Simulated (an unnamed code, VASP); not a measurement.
## One calculation of GaSb2, two programs

Contents of INCAR:

```
PREC = Accurate
ENCUT = 600
EDIFF = 1E-7
ISMEAR = 0
SIGMA = 0.1
LREAL = False
LASPH = True
NELM = 100
ALGO = Normal
ISIF = 3
LWAVE = False
LCHARG = False
GGA = PE
IBRION = 2
NSW = 90
EDIFFG = -0.04
```

Contents of KPOINTS:

```
Automatic mesh
0
Gamma
  4 4 4
```

The input POSCAR:

```
GaSb2
1.0
    5.4916553821      0.0000000000      0.0000000000
    0.0000000000      5.4916553821      0.0000000000
    0.0000000000      0.0000000000      5.4916553821
Ga Sb
2 4
Direct
    0.0000000000      0.0000000000      0.0000000000
    0.5000000000      0.5000000000      0.5000000000
    0.2500000000      0.2500000000      0.2500000000
    0.2500000000      0.7500000000      0.7500000000
    0.7500000000      0.7500000000      0.2500000000
    0.7500000000      0.2500000000      0.7500000000
```

Input for the unnamed code:

```yaml
crystal:
  lattice:
    - [5.4916553821, 0.0, 0.0]
    - [0.0, 5.4916553821, 0.0]
    - [0.0, 0.0, 5.4916553821]
  atoms:
    - { symbol: Ga, position: [0.0, 0.0, 0.0] }
    - { symbol: Ga, position: [0.5, 0.5, 0.5] }
    - { symbol: Sb, position: [0.25, 0.25, 0.25] }
    - { symbol: Sb, position: [0.25, 0.75, 0.75] }
    - { symbol: Sb, position: [0.75, 0.75, 0.25] }
    - { symbol: Sb, position: [0.75, 0.25, 0.75] }
basis:
  ecutwfc: 420
kpoints:
  mp_grid: { grid: [4, 4, 4] }
hamiltonian:
  xc: pbe
scf:
  occupations: { method: gaussian, width: 0.1 }
  lower_state_search: "off"
output:
  forces: true
  stress: true
  eigenvalues: true
relax:
  adjacent_minimum: "off"
  f_tol: 0.04
  max_steps: 70
  cell: { stress_tol: 0.4 }
```

Alike in both runs: task relaxation of cell and atoms; functional PBE; k mesh 4 × 4 × 4; occupations gaussian, width 0.1 eV; no spin polarisation.

|  | VASP | unnamed code |
| --- | --- | --- |
| version | VASP 6.6.1 | unnamed code |
| potentials or method | VASP PAW PBE potentials, release 64 (Ga_d, Sb) | scalar-relativistic, plane waves, PAW |
| plane-wave cutoff (eV) | 600 | 420 |
| valence electrons in the cell | 46 | 86 |

VASP gave:

- gap on the k mesh at the Fermi level, each at its own relaxed structure (eV): none
- relaxed volume (Å³/atom): 35.21
- relaxed length of the cell vector where the two differ most in proportion (Å): 5.956

Q: What did the unnamed code give for the same quantities?

A: gap on the k mesh at the Fermi level, each at its own relaxed structure (eV): none; relaxed volume (Å³/atom): 35.14; relaxed length of the cell vector where the two differ most in proportion (Å): 5.952.

A gap of «none» marks a metal or a gap that the smearing closes. VASP's potentials hold 46 valence electrons a cell and the unnamed code's 86, so a difference there can come from the potentials and not from the codes.

Spin-orbit coupling is off throughout. Noted on VASP's run: the volume moved by over 15 %.

Time and hardware:

- unnamed code: 20 s of wall time on 1 thread of an Intel Xeon 6975P-C (Granite Rapids), started by `dft run input.yaml --threads 1 --pin off --max-ram 2560MiB --backend cpu --events-out ev --progress --plain --runs-dir out`.

Each time is that of a single run on a shared host, so it is rough. The unnamed code's time covers its whole relaxation, of 5 steps. The unnamed code was a development build.
